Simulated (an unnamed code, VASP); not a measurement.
**One calculation of Al9H, two programs**

```xyz
20
Lattice="5.7071 0.0000 0.0000 -1.4268 9.7015 0.0000 0.0000 0.0000 22.7904" Properties=species:S:1:pos:R:3 pbc="T T T"
Al    1.4268    0.6295    4.0000
Al    4.2803    0.6295    4.0000
Al    1.4268    3.3172    4.9957
Al    4.2803    3.3172    4.9957
Al    0.0000    5.7950    5.1949
Al    2.8535    5.7950    5.1949
Al    1.4268    8.2728    5.3940
Al    4.2803    8.2728    5.3940
Al    0.0003    1.2390    6.4001
Al    2.8538    1.2390    6.4001
Al   -0.0072    3.9216    7.5233
Al    2.8463    3.9216    7.5233
Al    1.4238    6.3997    7.6799
Al    4.2774    6.3997    7.6799
Al   -0.0083    8.8388    7.8610
Al    2.8452    8.8388    7.8610
Al    1.4319    1.7599    8.7904
Al    4.2854    1.7599    8.7904
H     0.8279    8.8388   10.8404
H     2.0089    8.8388   10.8404
```

Alike in both runs: task single point; functional PBE; k mesh 5 × 3 × 1; occupations gaussian, width 0.1 eV; no spin polarisation.

|  | VASP | unnamed code |
| --- | --- | --- |
| version | VASP 6.6.1 | unnamed code |
| potentials or method | VASP PAW PBE potentials, release 64 (Al, H) | scalar-relativistic, plane waves, PAW |
| plane-wave cutoff (eV) | 520 | 420 |
| valence electrons in the cell | 56 | 56 |

VASP gave:

```
gap on the k mesh at the Fermi level (eV) : none
rms of the force components (eV/Å)        : 0.797
```

**Question.** Estimate the unnamed code's values.

**Answer.** gap on the k mesh at the Fermi level (eV): none; rms of the force components (eV/Å): 0.796.

Atom by atom the forces differ by 0.001 eV/Å (rms over components). A gap of «none» marks a metal or a gap that the smearing closes. With one functional, cell and mesh, what is left measures potentials, basis and numerics.

Time and hardware:

|  | VASP | unnamed code |
| --- | --- | --- |
| wall time | not given | 28 s |
| run on | 1 core | 1 thread |
| processor | AMD EPYC 7R13 | Intel Xeon 6975P-C (Granite Rapids) |
| launch command | `mpirun -np 1 vasp_std > vasp.out` | `dft run input.yaml --threads 1 --pin off --max-ram 3072MiB --backend cpu --events-out ev --progress --plain --runs-dir out` |

Each time is that of a single run on a host shared with other jobs, which can slow it. A time includes anything else that the run computed. The unnamed code was a development build. These times show the scale of the cost.
